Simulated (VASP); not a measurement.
BH2N, 4 atoms in the cell. The cell holds a slab with vacuum, 4 atoms: a = 2.583 Å, b = 2.583 Å, c = 32.000 Å, α = 90.00°, β = 90.00°, γ = 120.00°. 

| Property | Result |
| --- | --- |
| Program | VASP 6.6.1 |
| Task | single point |
| Functional | PBE |
| Dispersion | D3(BJ) |
| Potentials or basis | VASP PAW PBE potentials, release 64 (B, N, H) |
| Cutoff | 520 eV |
| k mesh | 12 × 12 × 1 |
| Occupations | gaussian, width 0.02 eV |
| Spin | no spin polarisation |
| Dipole correction | yes |
| Further INCAR settings | ALGO = Normal; EDIFF = 1e-06; NBANDS = 13; NELMDL = -8 |

Potentials or basis: VASP PAW PBE potentials, release 64 (B, N, H).

The run is started by

```bash
$ cat potpaw_PBE.64/B/POTCAR potpaw_PBE.64/N/POTCAR potpaw_PBE.64/H/POTCAR > POTCAR
$ mpirun -np 1 vasp_std > vasp.out
```

Hardware: 1 thread of Intel(R) Xeon(R) Processor (Emerald Rapids), with other jobs on the host.

Q: Estimate the wall time of this run.

A: Run time: 2 min on 1 thread of Intel(R) Xeon(R) Processor (Emerald Rapids), on a shared host, peak memory 0.32 GiB. Counts: scf iterations 25, k points 19.
